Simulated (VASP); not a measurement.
# MnAu (P1) in VASP: single point with r2SCAN

Aim: the single point of MnAu with r2SCAN.

Program: VASP 6.6.1. These are calculated values, not measurements. Logs are shortened: lines on timing, memory, paths and dates and some standing lists are left out, and cuts for length are marked.

## Step 1: The cell of the first run

The typed cell holds 2 atoms: a = 3.286 Å, b = 3.317 Å, c = 4.806 Å, α = 68.08°, β = 69.31°, γ = 87.48°.

## Step 2: Single point, r2SCAN

File POSCAR:

```
MnAu
1.0
    0.0726940000      3.2855550000      0.0073530000
    3.3162530000      0.0726940000     -0.0249780000
    1.7265180000      1.6696910000     -4.1626010000
Mn Au
1 1
Direct
    0.6903970000      0.7195030000      0.6447930000
    0.9917940000      0.0405830000      0.0081240000
```

File INCAR.step1:

```
ALGO     = Normal         # electronic algorithm
EDIFF    = 1E-5           # SCF threshold, eV
ENCUT    = 440            # plane-wave cutoff, eV
GGA      = PE             # functional
GGA_COMPAT= False        
ISMEAR   = -1             # smearing method
LASPH    = True           # aspherical terms in the spheres
LCHARG   = False          # write CHGCAR
LREAL    = False          # projectors in reciprocal space
LWAVE    = True           # write WAVECAR
NBANDS   = 19             # bands
NELM     = 120            # most SCF steps
PREC     = Accurate       # precision mode
SIGMA    = 0.0661         # smearing width, eV
```

File INCAR.step2:

```
ALGO     = Normal         # electronic algorithm
EDIFF    = 1E-6           # SCF threshold, eV
ENCUT    = 440            # plane-wave cutoff, eV
GGA_COMPAT= False        
ISIF     = 2              # what is computed and relaxed
ISMEAR   = -1             # smearing method
ISTART   = 1            
LASPH    = True           # aspherical terms in the spheres
LCHARG   = True           # write CHGCAR
LELF     = True           # ELF
LMIXTAU  = True         
LREAL    = False          # projectors in reciprocal space
LVHAR    = True         
LWAVE    = False          # write WAVECAR
METAGGA  = R2SCAN         # meta-GGA
NBANDS   = 19             # bands
NELM     = 120            # most SCF steps
PREC     = Accurate       # precision mode
SIGMA    = 0.0661         # smearing width, eV
```

File KPOINTS:

```
Automatic mesh
0
Gamma
  6 6 4
  0.5 0.5 0.5
```

Potentials or basis: VASP PAW PBE potentials, release 64 (Mn_pv, Au).

Command:

```sh
> cat potpaw_PBE.64/Mn_pv/POTCAR potpaw_PBE.64/Au/POTCAR > POTCAR
> cp INCAR.step1 INCAR
> mpirun -np 1 vasp_std > vasp.out
> cp INCAR.step2 INCAR
> mpirun -np 1 vasp_std > vasp.out
```

OUTCAR:

```text
EDIFF = 1E-6
   ENCUT = 440
   ISIF = 2
   ISMEAR = -1
   ISTART = 1
   LASPH = True
   LREAL = False
   METAGGA = R2SCAN
   NELM = 120
   PREC = Accurate

 ion  position               nearest neighbor table
   1  0.690  0.720  0.645-   2 2.64   2 2.68   2 2.79   2 2.80   2 2.84
   2  0.992  0.041  0.008-   1 2.64   1 2.68   1 2.79   1 2.80   1 2.84

  LATTYP: Found a triclinic cell.
 ALAT       =     3.2863673170
 B/A-ratio  =     1.4517762380
 C/A-ratio  =     1.4336288124
 COS(alpha) =     0.0021581236
 COS(beta)  =     0.3294497905
 COS(gamma) =     0.7194072910

  Lattice vectors:

 A1 = (   0.0726940000,   3.2855550000,   0.0073530000)
 A2 = (   3.3889470000,   3.3582490000,  -0.0176250000)
 A3 = (  -1.5897350000,   1.5969970000,  -4.1376230000)

Analysis of symmetry for initial positions (statically):
=====================================================================
 Subroutine PRICEL returns:
 Original cell was already a primitive cell.

 Routine SETGRP: Setting up the symmetry group for a
 triclinic supercell.

 Subroutine GETGRP returns: Found  1 space group operations
 (whereof  1 operations were pure point group operations)
 out of a pool of  2 trial point group operations.

The static configuration has the point symmetry C_1 .

Analysis of symmetry for dynamics (positions and initial velocities):
=====================================================================
 Subroutine PRICEL returns:
 Original cell was already a primitive cell.

 Routine SETGRP: Setting up the symmetry group for a
 triclinic supercell.

 Subroutine GETGRP returns: Found  1 space group operations
 (whereof  1 operations were pure point group operations)
 out of a pool of  2 trial point group operations.

The dynamic configuration has the point symmetry C_1 .

 Subroutine INISYM returns: Found  1 space group operations
 (whereof  1 operations are pure point group operations),
 and found     1 'primitive' translations

----------------------------------------------------------------------------------------

                                     Primitive cell

  volume of cell :      45.2337

  direct lattice vectors                    reciprocal lattice vectors
     0.072694000  3.285555000  0.007353000    -0.005767613  0.304222447  0.119636639
     3.316253000  0.072694000 -0.024978000     0.302622284 -0.006970269  0.122722458
     1.726518000  1.669691000 -4.162601000    -0.001826096  0.000579217 -0.240759485

  length of vectors
     3.286367317  3.317143693  4.805827663     0.326951813  0.326633791  0.240767107

  position of ions in fractional coordinates (direct lattice)
     0.690397000  0.719503000  0.644793000
     0.991794000  0.040583000  0.008124000

  ion indices of the primitive-cell ions
   primitive index   ion index
                 1           1
                 2           2

----------------------------------------------------------------------------------------

 KPOINTS: Automatic mesh

Automatic generation of k-mesh.
 Grid dimensions read from file:
 generate k-points for:    6    6    4

 Generating k-lattice:

  Cartesian coordinates                     Fractional coordinates (reciprocal lattice)
    -0.000961269  0.050703741  0.019939440     0.166666667  0.000000000  0.000000000
     0.050437047 -0.001161712  0.020453743    -0.000000000  0.166666667  0.000000000
    -0.000456524  0.000144804 -0.060189871     0.000000000 -0.000000000  0.250000000

  Length of vectors
     0.054491969  0.054438965  0.060191777

  Shift w.r.t. Gamma in fractional coordinates (k-lattice)
     0.500000000  0.500000000  0.500000000

 Subroutine IBZKPT returns following result:
 ===========================================

 Found     72 irreducible k-points:

 Following reciprocal coordinates:
            Coordinates               Weight
  0.083333  0.083333  0.125000      2.000000
  0.250000  0.083333  0.125000      2.000000
  0.416667  0.083333  0.125000      2.000000
 -0.416667  0.083333  0.125000      2.000000
 -0.250000  0.083333  0.125000      2.000000
 -0.083333  0.083333  0.125000      2.000000
[... 16 lines left out ...]
 -0.250000 -0.416667  0.125000      2.000000
 -0.083333 -0.416667  0.125000      2.000000
 [... further k-points ...]
   k-points           NKPTS =     72   k-points in BZ     NKDIM =     72   number of bands    NBANDS=     19
   number of dos      NEDOS =    301   number of ions     NIONS =      2
   total plane-waves  NPLWV =  20736
   dimension x,y,z NGX =    24 NGY =   24 NGZ =   36
   dimension x,y,z NGXF=    48 NGYF=   48 NGZF=   72
   ions per type =               1   1
   NGX,Y,Z   is equivalent  to a cutoff of  12.14, 12.03, 12.45 a.u.
   NGXF,Y,Z  is equivalent  to a cutoff of  24.28, 24.06, 24.91 a.u.
 SYSTEM =  unknown system
   PREC   = accura    normal or accurate (medium, high low for compatibility)
   ISTART =      1    job   : 0-new  1-cont  2-samecut
   ICHARG =      0    charge: 1-file 2-atom 10-const
   ISPIN  =      1    spin polarized calculation?
   LNONCOLLINEAR =      F non collinear calculations
   LSORBIT =      F    spin-orbit coupling
   LASPH  =      T    aspherical Exc in radial PAW
   ENCUT  =  440.0 eV  32.34 Ry    5.69 a.u.   5.62  5.67  8.22*2*pi/ulx,y,z
   NELM   =    120;   NELMIN=  2; NELMDL=  0     # of ELM steps
   EDIFF  = 0.1E-05   stopping-criterion for ELM
   LREAL  =      F    real-space projection
   EDIFFG = 0.1E-04   stopping-criterion for IOM
   NSW    =      0    number of steps for IOM
   IBRION =     -1    ionic relax: 0-MD 1-quasi-New 2-CG
   NFREE  =      0    steps in history (QN), initial steepest desc. (CG)
   ISIF   =      2    stress and relaxation
   ISYM   =      2    0-nonsym 1-usesym 2-fastsym
   POTIM  = 0.5000    time-step for ionic-motion
   TEBEG  =    0.0;   TEEND  =   0.0 temperature during run
   PSTRESS=    0.0 pullay stress
   NELECT =      24.0000    total number of electrons
   NUPDOWN=      -1.0000    fix difference up-down
   EMIN   =  10.00;   EMAX   =-10.00  energy-range for DOS
   EFERMI =   0.00;   METHOD = LEGACY
   ISMEAR =    -1;   SIGMA  =   0.07  broadening in eV -4-tet -1-fermi 0-gaus
   EFERMI_NEDOS =   21; number of points for ismear=-14 and -15
   IALGO  =     38    algorithm
   IMIX   =      4    mixing-type and parameters
     AMIX     =   0.40;   BMIX     =  1.00
     AMIX_MAG =   1.60;   BMIX_MAG =  1.00
  volume/ion in A,a.u.               =      22.62       152.63
  Fermi-wavevector in a.u.,A,eV,Ry     =   1.325331  2.504513 23.898677  1.756503
  Thomas-Fermi vector in A             =   2.454800
   LORBIT       =      0    0 simple, 1 ext, 2 COOP (PROOUT), +10 PAW based schemes
   METAGGA = R2SCAN    functional components
   LHFCALC =     F    Hartree Fock is set to
   AEXX    =    0.0000 exact exchange contribution
   IVDW    =     0    specifies the selected vdW correction
   LEPSILON=     F    determine dielectric tensor
   LRPA    =     F    only Hartree local field effects (RPA)
 non-spin polarized calculation
  energy-cutoff  :      440.00
  volume of cell :       45.23
 maximum number of plane-waves:       961
   NGX = 11   NGY = 11   NGZ = 17

 number of electron      24.0000002 magnetization

 Free energy of the ion-electron system (eV)
  ---------------------------------------------------
  ext. energy  EPLUGINS =         0.00000000
  ---------------------------------------------------
  free energy    TOTEN  =       -61.53234342 eV

  energy without entropy =      -61.43618017  energy(sigma->0) =      -61.48426179

 E-fermi :   4.3419     XC(G=0): -11.0887

 val. band max:        4.3283276728   @ k =  -0.4167  -0.0833   0.3750
 cond. band min:       4.3421553133   @ k =  -0.0833   0.2500   0.1250
 fundamental gap:      0.0138276406
 Fermi energy:         4.3418924140

 k-point     1 :       0.0833    0.0833    0.1250
  band No.  band energies     occupation
      1     -45.2460      2.00000
      2     -45.2294      2.00000
      3     -45.2138      2.00000
      4      -2.3769      2.00000
      5      -0.4737      2.00000
      6      -0.3603      2.00000
[... 11 lines left out ...]
     18      14.4516      0.00000
     19      16.2233      0.00000

 k-point     2 :       0.2500    0.0833    0.1250
  band No.  band energies     occupation
      1     -45.2455      2.00000
      2     -45.2361      2.00000
      3     -45.2147      2.00000
      4      -1.6132      2.00000
      5      -0.3546      2.00000
      6      -0.0678      2.00000
[... 11 lines left out ...]
     18      13.3431      0.00000
     19      15.5585      0.00000

 k-point     3 :       0.4167    0.0833    0.1250
  band No.  band energies     occupation
      1     -45.2459      2.00000
      2     -45.2426      2.00000
      3     -45.2148      2.00000
      4      -0.8045      2.00000
      5      -0.4699      2.00000
      6      -0.0755      2.00000
[... 11 lines left out ...]
     18      15.2246      0.00000
     19      16.6626      0.00000

 k-point     4 :      -0.4167    0.0833    0.1250
  band No.  band energies     occupation
      1     -45.2459      2.00000
      2     -45.2427      2.00000
      3     -45.2149      2.00000
      4      -0.7294      2.00000
      5      -0.5249      2.00000
      6       0.0625      2.00000
[... 11 lines left out ...]
     18      15.0280      0.00000
     19      18.1834      0.00000

 k-point     5 :      -0.2500    0.0833    0.1250
  band No.  band energies     occupation
      1     -45.2456      2.00000
      2     -45.2360      2.00000
      3     -45.2147      2.00000
      4      -1.3052      2.00000
      5      -0.4163      2.00000
      6      -0.0301      2.00000
[... 11 lines left out ...]
     18      14.1747      0.00000
     19      15.4274      0.00000
[... 334 lines left out ...]
      2     -45.2446      2.00000
      3     -45.2252      2.00000
      4      -0.6102      2.00000
      5      -0.2777      2.00000
      6      -0.2388      2.00000
[... 11 lines left out ...]
     18      12.1812      0.00000
     19      12.6802      0.00000

 k-point    22 :      -0.4167   -0.4167    0.1250
  band No.  band energies     occupation
      1     -45.2459      2.00000
      2     -45.2446      2.00000
      3     -45.2252      2.00000
      4      -0.6153      2.00000
      5      -0.2850      2.00000
      6      -0.2524      2.00000
[... 11 lines left out ...]
     18      12.3509      0.00000
     19      13.5363      0.00000

 k-point    23 :      -0.2500   -0.4167    0.1250
  band No.  band energies     occupation
      1     -45.2466      2.00000
      2     -45.2391      2.00000
      3     -45.2234      2.00000
      4      -0.4500      2.00000
      5      -0.2988      2.00000
      6      -0.0216      2.00000
[... 11 lines left out ...]
     18      14.8266      0.00000
     19      15.4649      0.00000

 k-point    24 :      -0.0833   -0.4167    0.1250
  band No.  band energies     occupation
      1     -45.2473      2.00000
      2     -45.2356      2.00000
      3     -45.2194      2.00000
      4      -0.6690      2.00000
      5      -0.5605      2.00000
      6      -0.0271      2.00000
[... 11 lines left out ...]
     18      15.7388      0.00000
     19      17.7463      0.00000

 [... further k-points ...]

------------------------ aborting loop because EDIFF is reached ----------------------------------------

  FORCE on cell =-STRESS in cart. coord.  units (eV):
  Direction    XX          YY          ZZ          XY          YZ          ZX
  --------------------------------------------------------------------------------------
  -------------------------------------------------------------------------------------
  Total       -5.9143849     -5.9623483     -5.7070327     -0.2113831     -0.0930932      0.0637253
  in kB     -209.4873772   -211.1862406   -202.1429669     -7.4871833     -3.2973579      2.2571490
  external PRESSURE =    -207.6055282 kB  Pullay stress =       0.0000000 kB

 VOLUME and BASIS-vectors are now :
 -----------------------------------------------------------------------------
  energy-cutoff  :      440.00
  volume of cell :       45.23
      direct lattice vectors                 reciprocal lattice vectors
     0.072694000  3.285555000  0.007353000    -0.005767613  0.304222447  0.119636639
     3.316253000  0.072694000 -0.024978000     0.302622284 -0.006970269  0.122722458
     1.726518000  1.669691000 -4.162601000    -0.001826096  0.000579217 -0.240759485

 POSITION                                       TOTAL-FORCE (eV/Angst)
 -----------------------------------------------------------------------------------
      3.54949      3.39725     -2.69691         0.028733     -0.067592     -0.468190
      0.22071      3.27511     -0.02754        -0.028733      0.067592      0.468190
 -----------------------------------------------------------------------------------
    total drift:                               -0.000108      0.009362      0.010998

  FREE ENERGIE OF THE ION-ELECTRON SYSTEM (eV)
  ---------------------------------------------------
  free  energy   TOTEN  =       -61.5323434169 eV

  energy  without entropy=      -61.4361801719  energy(sigma->0) =      -61.48426179
```

Wall time 3.4 min (1 thread of Intel Xeon 8481C, shared host); peak memory 0.2 GiB.

What came out:

| Quantity | Value |
| --- | --- |
| Free energy | -61.5323 eV |
| Pressure | -20.8 GPa |
| Largest force | 0.474 eV/Å |
| Band gap on the k mesh | zero (bands 12 and 13 overlap by 0.45 eV) |

Forces in eV/Å, atoms in the order of the input:
```
Mn   0.029 -0.068 -0.468
Au  -0.029  0.068  0.468
```

Levels at points of the mesh, in eV from the Fermi level:
| k point | band 9 | band 10 | band 11 | band 12 | band 13 | band 14 | band 15 | band 16 |
| --- | --- | --- | --- | --- | --- | --- | --- | --- |
| (0.08, 0.08, 0.12) | -3.52 | -1.26 | -0.94 | -0.22 | -0.10 | 0.46 | 4.13 | 6.96 |

Caveat: the k points lie up to 0.38 Å⁻¹ apart; the PAW data sets were made with another functional, which shifts forces and pressure a little; spin-orbit coupling is left out, which moves the levels of the heavy elements; the run has no spin polarisation. Spin polarisation is off, so any magnetic state and its effect on volume and gap are missing.
